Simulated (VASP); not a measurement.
# GaP (F-43m) in VASP: single point with PBE

Aim: the single point of GaP with PBE.

Everything below comes from runs of VASP 6.6.1. Logs are shortened: lines on timing, memory, paths and dates and some standing lists are left out, and cuts for length are marked.

**1. The cell of the first run**

It takes space group F-43m (No. 216, cubic). Conventional cell: a = 5.451 Å, b = 5.451 Å, c = 5.451 Å, α = 90.00°, β = 90.00°, γ = 90.00°. Ga (site symmetry -43m) has 4 P at 2.36 Å within 3.1 Å. Within 3.1 Å of P (site symmetry -43m) lie 4 Ga at 2.36 Å.

**2. Single point, PBE**

INCAR

```
SYSTEM = GaP
PREC     = Accurate       ! precision mode
ENCUT    = 500            ! plane-wave cutoff, eV
EDIFF    = 1E-6           ! SCF threshold, eV
ISMEAR   = 0              ! smearing method
SIGMA    = 0.01           ! smearing width, eV
LREAL    = .False.        ! projectors in reciprocal space
LASPH    = .True.         ! aspherical terms in the spheres
NELM     = 120            ! most SCF steps
ALGO     = Normal         ! electronic algorithm
ISIF     = 2              ! what is computed and relaxed
LWAVE    = .False.        ! write WAVECAR
LCHARG   = .False.        ! write CHGCAR
GGA      = PE             ! functional
NBANDS   = 16             ! bands
GGA_COMPAT= .False.
```

KPOINTS

```
regular mesh
0
Gamma
  6 6 6
  0 0 0
```

POSCAR

```
GaP
1.0
    0.0000000000      2.7253992990      2.7253992990
    2.7253992990      0.0000000000      2.7253992990
    2.7253992990      2.7253992990      0.0000000000
Ga P
1 1
Direct
    0.0000000000      0.0000000000      0.0000000000
    0.2500000000      0.2500000000      0.2500000000
```

Potentials or basis: VASP PAW PBE potentials, release 64 (Ga_d, P).

The run is started by

```sh
$ cat potpaw_PBE.64/Ga_d/POTCAR potpaw_PBE.64/P/POTCAR > POTCAR
$ mpirun -np 1 vasp_std > vasp.out
```

OUTCAR:

```text
SYSTEM = GaP
   PREC = Accurate
   ENCUT = 500
   EDIFF = 1E-6
   ISMEAR = 0
   LREAL = .False.
   LASPH = .True.
   NELM = 120
   ISIF = 2
   GGA = PE

 ion  position               nearest neighbor table
   1  0.000  0.000  0.000-   2 2.36   2 2.36   2 2.36   2 2.36
   2  0.250  0.250  0.250-   1 2.36   1 2.36   1 2.36   1 2.36

  LATTYP: Found a face centered cubic cell.
 ALAT       =     5.4507985980

  Lattice vectors:

 A1 = (   0.0000000000,   2.7253992990,   2.7253992990)
 A2 = (   2.7253992990,   0.0000000000,   2.7253992990)
 A3 = (   2.7253992990,   2.7253992990,   0.0000000000)

Analysis of symmetry for initial positions (statically):
=====================================================================
 Subroutine PRICEL returns:
 Original cell was already a primitive cell.

 Routine SETGRP: Setting up the symmetry group for a
 face centered cubic supercell.

 Subroutine GETGRP returns: Found 24 space group operations
 (whereof 24 operations were pure point group operations)
 out of a pool of 48 trial point group operations.

The static configuration has the point symmetry T_d .

Analysis of symmetry for dynamics (positions and initial velocities):
=====================================================================
 Subroutine PRICEL returns:
 Original cell was already a primitive cell.

 Routine SETGRP: Setting up the symmetry group for a
 face centered cubic supercell.

 Subroutine GETGRP returns: Found 24 space group operations
 (whereof 24 operations were pure point group operations)
 out of a pool of 48 trial point group operations.

The dynamic configuration has the point symmetry T_d .

 Subroutine INISYM returns: Found 24 space group operations
 (whereof 24 operations are pure point group operations),
 and found     1 'primitive' translations

----------------------------------------------------------------------------------------

                                     Primitive cell

  volume of cell :      40.4874

  direct lattice vectors                    reciprocal lattice vectors
     0.000000000  2.725399299  2.725399299    -0.183459356  0.183459356  0.183459356
     2.725399299  0.000000000  2.725399299     0.183459356 -0.183459356  0.183459356
     2.725399299  2.725399299  0.000000000     0.183459356  0.183459356 -0.183459356

  length of vectors
     3.854296652  3.854296652  3.854296652     0.317760926  0.317760926  0.317760926

  position of ions in fractional coordinates (direct lattice)
     0.000000000  0.000000000  0.000000000
     0.250000000  0.250000000  0.250000000

  ion indices of the primitive-cell ions
   primitive index   ion index
                 1           1
                 2           2

----------------------------------------------------------------------------------------

 KPOINTS: regular mesh

Automatic generation of k-mesh.
 Grid dimensions read from file:
 generate k-points for:    6    6    6

 Generating k-lattice:

  Cartesian coordinates                     Fractional coordinates (reciprocal lattice)
    -0.030576559  0.030576559  0.030576559     0.166666667  0.000000000  0.000000000
     0.030576559 -0.030576559  0.030576559     0.000000000  0.166666667  0.000000000
     0.030576559  0.030576559 -0.030576559     0.000000000  0.000000000  0.166666667

  Length of vectors
     0.052960154  0.052960154  0.052960154

  Shift w.r.t. Gamma in fractional coordinates (k-lattice)
     0.000000000  0.000000000  0.000000000

 Subroutine IBZKPT returns following result:
 ===========================================

 Found     16 irreducible k-points:

 Following reciprocal coordinates:
            Coordinates               Weight
  0.000000  0.000000  0.000000      1.000000
  0.166667  0.000000  0.000000      8.000000
  0.333333  0.000000  0.000000      8.000000
  0.500000  0.000000  0.000000      4.000000
  0.166667  0.166667  0.000000      6.000000
  0.333333  0.166667  0.000000     24.000000
[... 8 lines left out ...]
 -0.333333  0.333333  0.166667     24.000000
 -0.333333  0.500000  0.166667     12.000000
   k-points           NKPTS =     16   k-points in BZ     NKDIM =     16   number of bands    NBANDS=     16
   number of dos      NEDOS =    301   number of ions     NIONS =      2
   total plane-waves  NPLWV =  21952
   dimension x,y,z NGX =    28 NGY =   28 NGZ =   28
   dimension x,y,z NGXF=    56 NGYF=   56 NGZF=   56
   ions per type =               1   1
   NGX,Y,Z   is equivalent  to a cutoff of  12.08, 12.08, 12.08 a.u.
   NGXF,Y,Z  is equivalent  to a cutoff of  24.15, 24.15, 24.15 a.u.
 SYSTEM =  GaP
   PREC   = accura    normal or accurate (medium, high low for compatibility)
   ISTART =      0    job   : 0-new  1-cont  2-samecut
   ICHARG =      2    charge: 1-file 2-atom 10-const
   ISPIN  =      1    spin polarized calculation?
   LNONCOLLINEAR =      F non collinear calculations
   LSORBIT =      F    spin-orbit coupling
   LASPH  =      T    aspherical Exc in radial PAW
   ENCUT  =  500.0 eV  36.75 Ry    6.06 a.u.   7.03  7.03  7.03*2*pi/ulx,y,z
   NELM   =    120;   NELMIN=  2; NELMDL= -5     # of ELM steps
   EDIFF  = 0.1E-05   stopping-criterion for ELM
   LREAL  =      F    real-space projection
   EDIFFG = 0.1E-04   stopping-criterion for IOM
   NSW    =      0    number of steps for IOM
   IBRION =     -1    ionic relax: 0-MD 1-quasi-New 2-CG
   NFREE  =      0    steps in history (QN), initial steepest desc. (CG)
   ISIF   =      2    stress and relaxation
   ISYM   =      2    0-nonsym 1-usesym 2-fastsym
   POTIM  = 0.5000    time-step for ionic-motion
   TEBEG  =    0.0;   TEEND  =   0.0 temperature during run
   PSTRESS=    0.0 pullay stress
   NELECT =      18.0000    total number of electrons
   NUPDOWN=      -1.0000    fix difference up-down
   EMIN   =  10.00;   EMAX   =-10.00  energy-range for DOS
   EFERMI =   0.00;   METHOD = LEGACY
   ISMEAR =     0;   SIGMA  =   0.01  broadening in eV -4-tet -1-fermi 0-gaus
   EFERMI_NEDOS =   21; number of points for ismear=-14 and -15
   IALGO  =     38    algorithm
   IMIX   =      4    mixing-type and parameters
     AMIX     =   0.40;   BMIX     =  1.00
     AMIX_MAG =   1.60;   BMIX_MAG =  1.00
  volume/ion in A,a.u.               =      20.24       136.61
  Fermi-wavevector in a.u.,A,eV,Ry     =   1.249469  2.361154 21.241049  1.561173
  Thomas-Fermi vector in A             =   2.383508
   LORBIT       =      0    0 simple, 1 ext, 2 COOP (PROOUT), +10 PAW based schemes
   GGA     = PE    functional components
   LHFCALC =     F    Hartree Fock is set to
   AEXX    =    0.0000 exact exchange contribution
   IVDW    =     0    specifies the selected vdW correction
   LEPSILON=     F    determine dielectric tensor
   LRPA    =     F    only Hartree local field effects (RPA)
 non-spin polarized calculation
 Gauss-broadening in eV      SIGMA  =   0.01
  energy-cutoff  :      500.00
  volume of cell :       40.49
 maximum number of plane-waves:      1056
   NGX = 13   NGY = 13   NGZ = 13

 number of electron      18.0000016 magnetization

 Free energy of the ion-electron system (eV)
  ---------------------------------------------------
  ext. energy  EPLUGINS =         0.00000000
  ---------------------------------------------------
  free energy    TOTEN  =        -9.10237441 eV

  energy without entropy =       -9.10237441  energy(sigma->0) =       -9.10237441

 E-fermi :   4.7645     XC(G=0):  -9.8293

 val. band max:        4.6570985592   @ k =   0.0000   0.0000   0.0000
 cond. band min:       6.3084243048   @ k =   0.5000   0.5000   0.0000
 fundamental gap:      1.6513257456
 Fermi energy:         4.7644946828

 k-point     1 :       0.0000    0.0000    0.0000
  band No.  band energies     occupation
      1      -9.9006      2.00000
      2      -9.9006      2.00000
      3      -9.9006      2.00000
      4      -9.8011      2.00000
      5      -9.8011      2.00000
      6      -7.8346      2.00000
[... 8 lines left out ...]
     15      14.4410      0.00000
     16      14.4410      0.00000

 k-point     2 :       0.1667    0.0000    0.0000
  band No.  band energies     occupation
      1      -9.9234      2.00000
      2      -9.8928      2.00000
      3      -9.8928      2.00000
      4      -9.8010      2.00000
      5      -9.8010      2.00000
      6      -7.4786      2.00000
[... 8 lines left out ...]
     15      13.6221      0.00000
     16      14.7112      0.00000

 k-point     3 :       0.3333    0.0000    0.0000
  band No.  band energies     occupation
      1      -9.9636      2.00000
      2      -9.8802      2.00000
      3      -9.8802      2.00000
      4      -9.7975      2.00000
      5      -9.7975      2.00000
      6      -6.5315      2.00000
[... 8 lines left out ...]
     15      14.3014      0.00000
     16      14.3560      0.00000

 k-point     4 :       0.5000    0.0000    0.0000
  band No.  band energies     occupation
      1      -9.9819      2.00000
      2      -9.8759      2.00000
      3      -9.8759      2.00000
      4      -9.7938      2.00000
      5      -9.7938      2.00000
      6      -5.7685      2.00000
[... 8 lines left out ...]
     15      16.3414      0.00000
     16      16.3414      0.00000
[... 172 lines left out ...]
 k-point    14 :       0.5000    0.3333    0.1667
  band No.  band energies     occupation
      1      -9.9870      2.00000
      2      -9.8663      2.00000
      3      -9.8552      2.00000
      4      -9.8152      2.00000
      5      -9.7903      2.00000
      6      -5.7558      2.00000
[... 8 lines left out ...]
     15      16.4753      0.00000
     16      17.9252      0.00000

 k-point    15 :      -0.3333    0.3333    0.1667
  band No.  band energies     occupation
      1      -9.9931      2.00000
      2      -9.8662      2.00000
      3      -9.8485      2.00000
      4      -9.8118      2.00000
      5      -9.7934      2.00000
      6      -5.1039      2.00000
[... 8 lines left out ...]
     15      17.1288      0.00000
     16      17.4343      0.00000

 k-point    16 :      -0.3333    0.5000    0.1667
  band No.  band energies     occupation
      1     -10.0040      2.00000
      2      -9.8549      2.00000
      3      -9.8406      2.00000
      4      -9.8216      2.00000
      5      -9.7880      2.00000
      6      -4.7999      2.00000
[... 8 lines left out ...]
     15      16.5603      0.00000
     16      18.2606      0.00000

------------------------ aborting loop because EDIFF is reached ----------------------------------------

  FORCE on cell =-STRESS in cart. coord.  units (eV):
  Direction    XX          YY          ZZ          XY          YZ          ZX
  --------------------------------------------------------------------------------------
  -------------------------------------------------------------------------------------
  Total        0.6129650      0.6129650      0.6129650      0.0000000      0.0000000      0.0000000
  in kB       24.2563723     24.2563723     24.2563723      0.0000000      0.0000000      0.0000000
  external PRESSURE =      24.2563723 kB  Pullay stress =       0.0000000 kB

 VOLUME and BASIS-vectors are now :
 -----------------------------------------------------------------------------
  energy-cutoff  :      500.00
  volume of cell :       40.49
      direct lattice vectors                 reciprocal lattice vectors
     0.000000000  2.725399299  2.725399299    -0.183459356  0.183459356  0.183459356
     2.725399299  0.000000000  2.725399299     0.183459356 -0.183459356  0.183459356
     2.725399299  2.725399299  0.000000000     0.183459356  0.183459356 -0.183459356

 POSITION                                       TOTAL-FORCE (eV/Angst)
 -----------------------------------------------------------------------------------
      0.00000      0.00000      0.00000         0.000000      0.000000      0.000000
      1.36270      1.36270      1.36270        -0.000000     -0.000000     -0.000000
 -----------------------------------------------------------------------------------
    total drift:                                0.000001      0.000001      0.000001

  FREE ENERGIE OF THE ION-ELECTRON SYSTEM (eV)
  ---------------------------------------------------
  free  energy   TOTEN  =        -9.1023744134 eV

  energy  without entropy=       -9.1023744134  energy(sigma->0) =       -9.10237441
```

Wall time 19 s (1 thread of Intel Xeon 8481C, shared host); peak memory 0.15 GiB.

What came out:

```yaml
Free_energy: -9.1024 eV
Pressure: 2.4 GPa
Band_gap_on_the_k_mesh: 1.65 eV (least direct gap 1.82 eV)
```

A k mesh can miss the band edges.
